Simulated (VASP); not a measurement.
# TeWO in VASP: further runs

Aim: see how the results for TeWO move with the level of theory and the settings. Levels: LDA, PBEsol, PBE, r2SCAN. Tasks: single point.

Program: VASP 6.6.1. These are calculated values, not measurements. Logs are shortened: lines on timing, memory, paths and dates and some standing lists are left out, and cuts for length are marked.

### Step 1. The cell of the first run

The cell holds a slab with vacuum, 3 atoms: a = 3.130 Å, b = 3.130 Å, c = 30.171 Å, α = 90.00°, β = 90.00°, γ = 120.00°.

### Step 2. Single point, LDA

INCAR reads:

```
ALGO = Normal
DIPOL = 0.5 0.5 0.298
EDIFF = 1E-7
ENCUT = 520
GGA = CA
IDIPOL = 3
ISIF = 2
ISMEAR = -1
LASPH = T
LCHARG = F
LDIPOL = T
LREAL = F
LWAVE = F
NBANDS = 20
NELM = 80
PREC = Accurate
SIGMA = 0.02
```

KPOINTS reads:

```
k-points
0
Gamma
  12 12 1
```

POSCAR reads:

```
TeWO
1.0
    3.1300772017      0.0000000000      0.0000000000
   -1.5650386008      2.7107263724      0.0000000000
    0.0000000000      0.0000000000     30.1707239296
W O Te
1 1 1
Direct
    0.0000000000      0.0000000000      0.3095706177
    0.3333333333      0.6666666667      0.3426117148
    0.6666666667      0.3333333333      0.2427249313
```

Potentials or basis: VASP PAW LDA potentials, release 64 (W_sv, O, Te).

Started as:

```
$ cat potpaw_LDA.64/W_sv/POTCAR potpaw_LDA.64/O/POTCAR potpaw_LDA.64/Te/POTCAR > POTCAR
$ mpirun -np 1 vasp_std > vasp.out
```

OUTCAR:

```text
EDIFF = 1E-7
   ENCUT = 520
   GGA = CA
   ISIF = 2
   ISMEAR = -1
   LASPH = T
   LREAL = F
   NELM = 80
   PREC = Accurate

 ion  position               nearest neighbor table
   1  0.000  0.000  0.310-   2 2.06   2 2.06   2 2.06   3 2.71   3 2.71   3 2.71
   2  0.333  0.667  0.343-   1 2.06   1 2.06   1 2.06
   3  0.667  0.333  0.243-   1 2.71   1 2.71   1 2.71

  LATTYP: Found a hexagonal cell.
 ALAT       =     3.1300772017
 C/A-ratio  =     9.6389711772

  Lattice vectors:

 A1 = (   3.1300772017,   0.0000000000,   0.0000000000)
 A2 = (  -1.5650386008,   2.7107263724,   0.0000000000)
 A3 = (   0.0000000000,   0.0000000000,  30.1707239296)

Analysis of symmetry for initial positions (statically):
=====================================================================
 Subroutine PRICEL returns:
 Original cell was already a primitive cell.

 Routine SETGRP: Setting up the symmetry group for a
 hexagonal supercell.

 Subroutine GETGRP returns: Found  6 space group operations
 (whereof  6 operations were pure point group operations)
 out of a pool of 24 trial point group operations.

The static configuration has the point symmetry C_3v.

Analysis of symmetry for dynamics (positions and initial velocities):
=====================================================================
 Subroutine PRICEL returns:
 Original cell was already a primitive cell.

 Routine SETGRP: Setting up the symmetry group for a
 hexagonal supercell.

 Subroutine GETGRP returns: Found  6 space group operations
 (whereof  6 operations were pure point group operations)
 out of a pool of 24 trial point group operations.

The dynamic configuration has the point symmetry C_3v.

 Subroutine INISYM returns: Found  6 space group operations
 (whereof  6 operations are pure point group operations),
 and found     1 'primitive' translations

----------------------------------------------------------------------------------------

                                     Primitive cell

  volume of cell :     255.9920

  direct lattice vectors                    reciprocal lattice vectors
     3.130077202  0.000000000  0.000000000     0.319480938  0.184452405  0.000000000
    -1.565038601  2.710726372  0.000000000     0.000000000  0.368904811  0.000000000
     0.000000000  0.000000000 30.170723930     0.000000000  0.000000000  0.033144713

  length of vectors
     3.130077202  3.130077202 30.170723930     0.368904811  0.368904811  0.033144713

  position of ions in fractional coordinates (direct lattice)
     0.000000000  0.000000000  0.309570618
     0.333333333  0.666666667  0.342611715
     0.666666667  0.333333333  0.242724931

  ion indices of the primitive-cell ions
   primitive index   ion index
                 1           1
                 2           2
                 3           3

----------------------------------------------------------------------------------------

 KPOINTS: k-points

Automatic generation of k-mesh.
 Grid dimensions read from file:
 generate k-points for:   12   12    1

 Generating k-lattice:

  Cartesian coordinates                     Fractional coordinates (reciprocal lattice)
     0.026623411  0.015371034  0.000000000     0.083333333  0.000000000  0.000000000
     0.000000000  0.030742068  0.000000000     0.000000000  0.083333333  0.000000000
     0.000000000  0.000000000  0.033144713     0.000000000  0.000000000  1.000000000

  Length of vectors
     0.030742068  0.030742068  0.033144713

  Shift w.r.t. Gamma in fractional coordinates (k-lattice)
     0.000000000  0.000000000  0.000000000

 Subroutine IBZKPT returns following result:
 ===========================================

 Found     19 irreducible k-points:

 Following reciprocal coordinates:
            Coordinates               Weight
  0.000000  0.000000  0.000000      1.000000
  0.083333 -0.000000  0.000000      6.000000
  0.166667 -0.000000  0.000000      6.000000
  0.250000 -0.000000  0.000000      6.000000
  0.333333 -0.000000  0.000000      6.000000
  0.416667  0.000000  0.000000      6.000000
[... 11 lines left out ...]
  0.333333  0.250000  0.000000     12.000000
  0.333333  0.333333  0.000000      2.000000
   k-points           NKPTS =     19   k-points in BZ     NKDIM =     19   number of bands    NBANDS=     20
   number of dos      NEDOS =    301   number of ions     NIONS =      3
   total plane-waves  NPLWV = 129024
   dimension x,y,z NGX =    24 NGY =   24 NGZ =  224
   dimension x,y,z NGXF=    48 NGYF=   48 NGZF=  448
   ions per type =               1   1   1
   NGX,Y,Z   is equivalent  to a cutoff of  12.75, 12.75, 12.34 a.u.
   NGXF,Y,Z  is equivalent  to a cutoff of  25.49, 25.49, 24.69 a.u.
 SYSTEM =  unknown system
   PREC   = accura    normal or accurate (medium, high low for compatibility)
   ISTART =      0    job   : 0-new  1-cont  2-samecut
   ICHARG =      2    charge: 1-file 2-atom 10-const
   ISPIN  =      1    spin polarized calculation?
   LNONCOLLINEAR =      F non collinear calculations
   LSORBIT =      F    spin-orbit coupling
   LASPH  =      T    aspherical Exc in radial PAW
   ENCUT  =  520.0 eV  38.22 Ry    6.18 a.u.   5.82  5.82 56.10*2*pi/ulx,y,z
   NELM   =     80;   NELMIN=  2; NELMDL= -5     # of ELM steps
   EDIFF  = 0.1E-06   stopping-criterion for ELM
   LREAL  =      F    real-space projection
   EDIFFG = 0.1E-05   stopping-criterion for IOM
   NSW    =      0    number of steps for IOM
   IBRION =     -1    ionic relax: 0-MD 1-quasi-New 2-CG
   NFREE  =      0    steps in history (QN), initial steepest desc. (CG)
   ISIF   =      2    stress and relaxation
   ISYM   =      2    0-nonsym 1-usesym 2-fastsym
   POTIM  = 0.5000    time-step for ionic-motion
   TEBEG  =    0.0;   TEEND  =   0.0 temperature during run
   PSTRESS=    0.0 pullay stress
   NELECT =      26.0000    total number of electrons
   NUPDOWN=      -1.0000    fix difference up-down
   EMIN   =  10.00;   EMAX   =-10.00  energy-range for DOS
   EFERMI =   0.00;   METHOD = LEGACY
   ISMEAR =    -1;   SIGMA  =   0.02  broadening in eV -4-tet -1-fermi 0-gaus
   EFERMI_NEDOS =   21; number of points for ismear=-14 and -15
   IALGO  =     38    algorithm
   IMIX   =      4    mixing-type and parameters
     AMIX     =   0.40;   BMIX     =  1.00
     AMIX_MAG =   1.60;   BMIX_MAG =  1.00
  volume/ion in A,a.u.               =      85.33       575.84
  Fermi-wavevector in a.u.,A,eV,Ry     =   0.763819  1.443409  7.937904  0.583419
  Thomas-Fermi vector in A             =   1.863585
   LORBIT       =      0    0 simple, 1 ext, 2 COOP (PROOUT), +10 PAW based schemes
   GGA     = CA    functional components
   LHFCALC =     F    Hartree Fock is set to
   AEXX    =    0.0000 exact exchange contribution
   IVDW    =     0    specifies the selected vdW correction
   LEPSILON=     F    determine dielectric tensor
   LRPA    =     F    only Hartree local field effects (RPA)
 non-spin polarized calculation
  energy-cutoff  :      520.00
  volume of cell :      255.99
 maximum number of plane-waves:      6936
 NGX is ok and might be reduce to    24
   NGX = 11   NGY = 11   NGZ =113

 number of electron      26.0000001 magnetization

 dipolmoment           0.000000      0.000000      0.092597 electrons x Angstroem

 Free energy of the ion-electron system (eV)
  ---------------------------------------------------
  ext. energy  EPLUGINS =         0.00000000
  ---------------------------------------------------
  free energy    TOTEN  =       -25.13855642 eV

  energy without entropy =      -25.13851008  energy(sigma->0) =      -25.13853325

 E-fermi :  -1.9324     XC(G=0):  -2.6362

 val. band max:       -2.0656240260   @ k =   0.0833   0.0833   0.0000
 cond. band min:      -1.8299548343   @ k =   0.3333   0.3333   0.0000
 fundamental gap:      0.2356691917
 Fermi energy:        -1.9324320660

 k-point     1 :       0.0000    0.0000    0.0000
  band No.  band energies     occupation
      1     -76.4779      2.00000
      2     -40.9981      2.00000
      3     -40.8039      2.00000
      4     -40.8039      2.00000
      5     -21.7104      2.00000
      6     -16.9467      2.00000
[... 12 lines left out ...]
     19       2.8306      0.00000
     20       3.0060      0.00000

 k-point     2 :       0.0833   -0.0000    0.0000
  band No.  band energies     occupation
      1     -76.4763      2.00000
      2     -40.9930      2.00000
      3     -40.8340      2.00000
      4     -40.8105      2.00000
      5     -21.6673      2.00000
      6     -16.8298      2.00000
[... 12 lines left out ...]
     19       2.4614      0.00000
     20       2.7817      0.00000

 k-point     3 :       0.1667   -0.0000    0.0000
  band No.  band energies     occupation
      1     -76.4721      2.00000
      2     -40.9808      2.00000
      3     -40.9136      2.00000
      4     -40.8286      2.00000
      5     -21.5576      2.00000
      6     -16.4756      2.00000
[... 12 lines left out ...]
     19       2.4245      0.00000
     20       2.8519      0.00000

 k-point     4 :       0.2500   -0.0000    0.0000
  band No.  band energies     occupation
      1     -76.4664      2.00000
      2     -41.0323      2.00000
      3     -40.9520      2.00000
      4     -40.8533      2.00000
      5     -21.4267      2.00000
      6     -15.8810      2.00000
[... 314 lines left out ...]
 k-point    18 :       0.3333    0.2500    0.0000
  band No.  band energies     occupation
      1     -76.4529      2.00000
      2     -41.1690      2.00000
      3     -41.0299      2.00000
      4     -40.9063      2.00000
      5     -21.1733      2.00000
      6     -13.3301      2.00000
[... 12 lines left out ...]
     19       5.0092      0.00000
     20       6.0455      0.00000

 k-point    19 :       0.3333    0.3333    0.0000
  band No.  band energies     occupation
      1     -76.4521      2.00000
      2     -41.1383      2.00000
      3     -41.0788      2.00000
      4     -40.9037      2.00000
      5     -21.1582      2.00000
      6     -13.0998      2.00000
[... 12 lines left out ...]
     19       4.6524      0.00000
     20       7.0735      0.00000

------------------------ aborting loop because EDIFF is reached ----------------------------------------

 vacuum level on the upper side and lower side of the slab       (xc-potential included)         0.961        -0.980

  FORCE on cell =-STRESS in cart. coord.  units (eV):
  Direction    XX          YY          ZZ          XY          YZ          ZX
  --------------------------------------------------------------------------------------
  -------------------------------------------------------------------------------------
  Total        0.4228035      0.4228035      0.2794642      0.0000000      0.0000000      0.0000000
  in kB        2.6462004      2.6462004      1.7490825      0.0000000      0.0000000      0.0000000
  external PRESSURE =       2.3471611 kB  Pullay stress =       0.0000000 kB

 VOLUME and BASIS-vectors are now :
 -----------------------------------------------------------------------------
  energy-cutoff  :      520.00
  volume of cell :      255.99
      direct lattice vectors                 reciprocal lattice vectors
     3.130077202  0.000000000  0.000000000     0.319480938  0.184452405  0.000000000
    -1.565038601  2.710726372  0.000000000     0.000000000  0.368904811  0.000000000
     0.000000000  0.000000000 30.170723930     0.000000000  0.000000000  0.033144713

 POSITION                                       TOTAL-FORCE (eV/Angst)
 -----------------------------------------------------------------------------------
      0.00000      0.00000      9.33997        -0.000000      0.000000     -0.093273
     -0.00000      1.80715     10.33684         0.000000      0.000000      0.165406
      1.56504      0.90358      7.32319         0.000000     -0.000000     -0.072133
 -----------------------------------------------------------------------------------
    total drift:                               -0.000000     -0.000000      0.000154

  FREE ENERGIE OF THE ION-ELECTRON SYSTEM (eV)
  ---------------------------------------------------
  free  energy   TOTEN  =       -25.1385564157 eV

  energy  without entropy=      -25.1385100846  energy(sigma->0) =      -25.13853325

 vacuum level on the upper side and lower side of the slab         3.681         1.694
```

It took 93 s on 1 thread of AMD EPYC 9R45 (Zen 5), shared host; peak memory 0.31 GiB.

What came out:

* Free energy: -25.1386 eV
* Largest force: 0.165 eV/Å
* Band gap on the k mesh: 0.24 eV (least direct gap 0.30 eV)

Forces on the atoms (eV/Å):
```
W    0.000  0.000 -0.093
O    0.000  0.000  0.165
Te   0.000  0.000 -0.072
```

Caveat: spin-orbit coupling is left out, which moves the levels of the heavy elements.

### Step 3. Single point, PBEsol

This run uses another cell than the first one.

INCAR reads:

```
SYSTEM = TeWO
ALGO = Normal
DIPOL = 0.5 0.5 0.298
EDIFF = 1E-6
ENCUT = 520
GGA = PS
IDIPOL = 3
ISIF = 2
ISMEAR = -1
LASPH = .True.
LCHARG = .True.
LDIPOL = .True.
LELF = .True.
LREAL = .False.
LVACPOTAV = .True.
LVHAR = .True.
LWAVE = .False.
NBANDS = 20
NELM = 80
PREC = Accurate
SIGMA = 0.02
```

KPOINTS reads:

```
k-points
0
Gamma
  12 12 1
  0 0 0
```

POSCAR reads:

```
TeWO
1.0
    3.1446203402      0.0000000000      0.0000000000
   -1.5723101701      2.7233210999      0.0000000000
    0.0000000000      0.0000000000     30.1707239296
W O Te
1 1 1
Direct
    0.0000000000      0.0000000000      0.3094511455
    0.3333333333      0.6666666667      0.3432187972
    0.6666666667      0.3333333333      0.2422373211
```

Potentials or basis: VASP PAW PBE potentials, release 64 (W_sv, O, Te).

Started as:

```
$ cat potpaw_PBE.64/W_sv/POTCAR potpaw_PBE.64/O/POTCAR potpaw_PBE.64/Te/POTCAR > POTCAR
$ mpirun -np 1 vasp_std > vasp.out
```

Run time: 93 s. Hardware: 1 thread of AMD EPYC 9R45 (Zen 5), shared host; peak memory 0.38 GiB.

The run converged. Its results:

| Quantity | Value |
| --- | --- |
| Free energy | -24.0749 eV |
| Largest force | 0.112 eV/Å |
| Band gap on the k mesh | 0.27 eV (least direct gap 0.35 eV) |

Forces in eV/Å, atoms in the order of the input:
```
W    0.000  0.000 -0.077
O    0.000  0.000  0.112
Te   0.000  0.000 -0.035
```

Levels at points of the mesh, in eV from the valence-band top:
| k point | band 11 | band 12 | band 13 | band 14 | band 15 | band 16 |
| --- | --- | --- | --- | --- | --- | --- |
| (0.00, 0.00, 0.00) | -0.27 | -0.27 | -0.02 | 1.27 | 1.27 | 2.47 |
| (0.50, 0.00, 0.00) | -3.74 | -1.08 | -1.05 | 0.89 | 2.16 | 3.35 |

Caveat: the PAW data sets were made with another functional, which shifts forces and pressure a little; spin-orbit coupling is left out, which moves the levels of the heavy elements.

### Step 4. Single point, PBE

This run uses another cell than the first one.

INCAR reads:

```
SYSTEM = TeWO
ALGO = Normal
DIPOL = 0.5 0.5 0.298
EDIFF = 1E-7
ENCUT = 520
GGA = PE
IDIPOL = 3
ISIF = 2
ISMEAR = -1
LASPH = .TRUE.
LCHARG = .FALSE.
LDIPOL = .TRUE.
LREAL = .FALSE.
LWAVE = .FALSE.
NBANDS = 20
NELM = 80
PREC = Accurate
SIGMA = 0.02
```

KPOINTS reads:

```
k-points
0
G
  12 12 1
  0 0 0
```

POSCAR reads:

```
TeWO
1.0
    3.1952660704      0.0000000000      0.0000000000
   -1.5976330352      2.7671815888      0.0000000000
    0.0000000000      0.0000000000     30.1707239296
W O Te
1 1 1
Direct
    0.0000000000      0.0000000000      0.3096119157
    0.3333333333      0.6666666667      0.3430549478
    0.6666666667      0.3333333333      0.2422404003
```

Started as:

```
$ cat potpaw_PBE.64/W_sv/POTCAR potpaw_PBE.64/O/POTCAR potpaw_PBE.64/Te/POTCAR > POTCAR
$ mpirun -np 1 vasp_std > vasp.out
```

It took 1.9 min on 1 thread of AMD EPYC 9R45 (Zen 5), shared host; peak memory 0.39 GiB.

Results (log left out):

| Property | Result |
| --- | --- |
| Free energy | -22.4810 eV |
| Largest force | 0.096 eV/Å |
| Band gap on the k mesh | 0.18 eV |

Forces in eV/Å, atoms in the order of the input:
```
W    0.000  0.000 -0.082
O    0.000  0.000  0.096
Te   0.000  0.000 -0.014
```

Levels at points of the mesh, in eV from the valence-band top:
| k point | band 10 | band 11 | band 12 | band 13 | band 14 | band 15 | band 16 | band 17 |
| --- | --- | --- | --- | --- | --- | --- | --- | --- |
| (0.00, 0.00, 0.00) | -4.68 | -0.32 | -0.32 | 0.00 | 1.07 | 1.07 | 2.34 | 3.49 |
| (0.50, 0.00, 0.00) | -4.92 | -3.73 | -1.21 | -0.99 | 0.84 | 1.92 | 3.16 | 3.74 |

Caveat: spin-orbit coupling is left out, which moves the levels of the heavy elements.

### Step 5. Single point, r2SCAN

This run uses another cell than the first one.

POSCAR reads:

```
TeWO
1.0
    3.2066839921      0.0000000000      0.0000000000
   -1.6033419960      2.7770697991      0.0000000000
    0.0000000000      0.0000000000     30.1707239296
W O Te
1 1 1
Direct
    0.0000000000      0.0000000000      0.3096626634
    0.3333333333      0.6666666667      0.3416918506
    0.6666666667      0.3333333333      0.2435527497
```

INCAR.step1 reads:

```
PREC = Accurate ; ENCUT = 520
ISMEAR = -1 ; SIGMA = 0.02
LREAL = F ; LASPH = T
NELM = 100 ; LDIPOL = T
IDIPOL = 3 ; DIPOL = 0.5 0.5 0.298
NBANDS = 20 ; GGA = PE
ALGO = Normal ; EDIFF = 1E-4
LWAVE = T ; LCHARG = F
```

INCAR.step2 reads:

```
PREC = Accurate ; ENCUT = 520
EDIFF = 1E-7 ; ISMEAR = -1
SIGMA = 0.02 ; LREAL = F
LASPH = T ; NELM = 100
ALGO = Normal ; ISIF = 2
LWAVE = F ; LCHARG = F
LDIPOL = T ; IDIPOL = 3
DIPOL = 0.5 0.5 0.298 ; METAGGA = R2SCAN
LMIXTAU = T ; NBANDS = 20
ISTART = 1
```

KPOINTS reads:

```
regular mesh
0
Gamma
  12 12 1
```

Started as:

```
$ cat potpaw_PBE.64/W_sv/POTCAR potpaw_PBE.64/O/POTCAR potpaw_PBE.64/Te/POTCAR > POTCAR
$ cp INCAR.step1 INCAR
$ mpirun -np 1 vasp_std > vasp.out
$ cp INCAR.step2 INCAR
$ mpirun -np 1 vasp_std > vasp.out
```

Wall time 6.5 min (1 thread of AMD EPYC 9R45 (Zen 5), shared host); peak memory 0.42 GiB.

The run converged. Its results:

| Item | Value |
| --- | --- |
| Free energy | -84.1130 eV |
| Largest force | 0.130 eV/Å |
| Band gap on the k mesh | 0.06 eV |

Forces on the atoms (eV/Å):
```
W    0.000  0.000 -0.100
O    0.000  0.000  0.130
Te   0.000  0.000 -0.031
```

Levels at points of the mesh, in eV from the valence-band top:
| k point | band 11 | band 12 | band 13 | band 14 | band 15 | band 16 |
| --- | --- | --- | --- | --- | --- | --- |
| (0.00, 0.00, 0.00) | -0.52 | -0.52 | -0.03 | 0.91 | 0.91 | 2.64 |
| (0.50, 0.00, 0.00) | -4.13 | -1.63 | -1.05 | 0.80 | 1.78 | 3.27 |

Caveat: the PAW data sets were made with another functional, which shifts forces and pressure a little; spin-orbit coupling is left out, which moves the levels of the heavy elements.

### Step 6. Overview

| level | potentials or basis | cell | gap on the mesh (eV) | largest force (eV/Å) |
| --- | --- | --- | --- | --- |
| LDA | VASP PAW LDA potentials, release 64 (W_sv, O, Te) | a = 3.130, b = 3.130, c = 30.171 Å, angles 90.0, 90.0, 120.0°, 3 atoms, atomic positions A | 0.24 | 0.17 |
| PBEsol | VASP PAW PBE potentials, release 64 (W_sv, O, Te) | a = 3.145, b = 3.145, c = 30.171 Å, angles 90.0, 90.0, 120.0°, 3 atoms, atomic positions B | 0.27 | 0.11 |
| PBE | VASP PAW PBE potentials, release 64 (W_sv, O, Te) | a = 3.195, b = 3.195, c = 30.171 Å, angles 90.0, 90.0, 120.0°, 3 atoms, atomic positions C | 0.18 | 0.10 |
| r2SCAN | VASP PAW PBE potentials, release 64 (W_sv, O, Te) | a = 3.207, b = 3.207, c = 30.171 Å, angles 90.0, 90.0, 120.0°, 3 atoms, atomic positions D | 0.06 | 0.13 |

Alike in all rows: task single point; no spin polarisation; k mesh 12 × 12 × 1; cutoff (eV) 520; smearing fermi-dirac 0.02 eV.

Caveats: spin-orbit coupling is left out, which moves the levels of the heavy elements; the PAW data sets were made with another functional, which shifts forces and pressure a little (at least some runs).

Absolute energies hang on the potentials; compare differences alone.
